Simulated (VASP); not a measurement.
Here is a VASP 6.6.1 calculation.

POSCAR

```
Al2Cu
1.0
    4.0880282815      0.0000000000      0.0000000000
    0.0000000000      4.0880282815      0.0000000000
    0.0000000000      0.0000000000      2.7657856321
Al Cu
2 1
Direct
    0.5000000000      0.0000000000      0.5000000000
    0.0000000000      0.5000000000      0.5000000000
    0.0000000000      0.0000000000      0.0000000000
```

File INCAR.step1:

```
PREC     = Accurate       # precision mode
ENCUT    = 520            # plane-wave cutoff, eV
ISMEAR   = 0              # smearing method
SIGMA    = 0.15           # smearing width, eV
LREAL    = F              # projectors in reciprocal space
LASPH    = T              # aspherical terms in the spheres
NELM     = 60             # most SCF steps
NBANDS   = 16             # bands
GGA      = PE             # functional
ALGO     = Normal         # electronic algorithm
EDIFF    = 1E-4           # SCF threshold, eV
LWAVE    = T              # write WAVECAR
LCHARG   = F              # write CHGCAR
```

The input INCAR.step2:

```
PREC     = Accurate       # precision mode
ENCUT    = 520            # plane-wave cutoff, eV
EDIFF    = 1E-7           # SCF threshold, eV
ISMEAR   = 0              # smearing method
SIGMA    = 0.15           # smearing width, eV
LREAL    = F              # projectors in reciprocal space
LASPH    = T              # aspherical terms in the spheres
NELM     = 60             # most SCF steps
ALGO     = Normal         # electronic algorithm
ISIF     = 2              # what is computed and relaxed
LWAVE    = F              # write WAVECAR
LCHARG   = F              # write CHGCAR
METAGGA  = R2SCAN         # meta-GGA
LMIXTAU  = T            
NBANDS   = 16             # bands
ISTART   = 1
```

The input KPOINTS:

```
regular mesh
0
Gamma
  12 12 16
```

Potentials or basis: VASP PAW PBE potentials, release 64 (Al, Cu).

Command:

```sh
$ cat potpaw_PBE.64/Al/POTCAR potpaw_PBE.64/Cu/POTCAR > POTCAR
$ cp INCAR.step1 INCAR
$ mpirun -np 1 vasp_std > vasp.out
$ cp INCAR.step2 INCAR
$ mpirun -np 1 vasp_std > vasp.out
```

Estimate the pressure.

3.4 GPa.

Predict the band gap on the k mesh.

zero (an odd number of electrons rules out a gap without spin polarisation).

Stress tensor (GPa, compression positive):
```
2.10 0.00 0.00
0.00 2.10 0.00
0.00 0.00 5.98
```

Caveat: the cell differs from its parent crystal (strain +0.000 along x and y, -0.030 along z); the cell stands under pressure; the PAW data sets were made with another functional, which shifts forces and pressure a little.

Cost: the r2SCAN single point behind this (3 atoms in its input) took 8.1 min (wall time) on one MPI rank of Intel Xeon Platinum 8488C (Sapphire Rapids). The host was shared with other jobs.
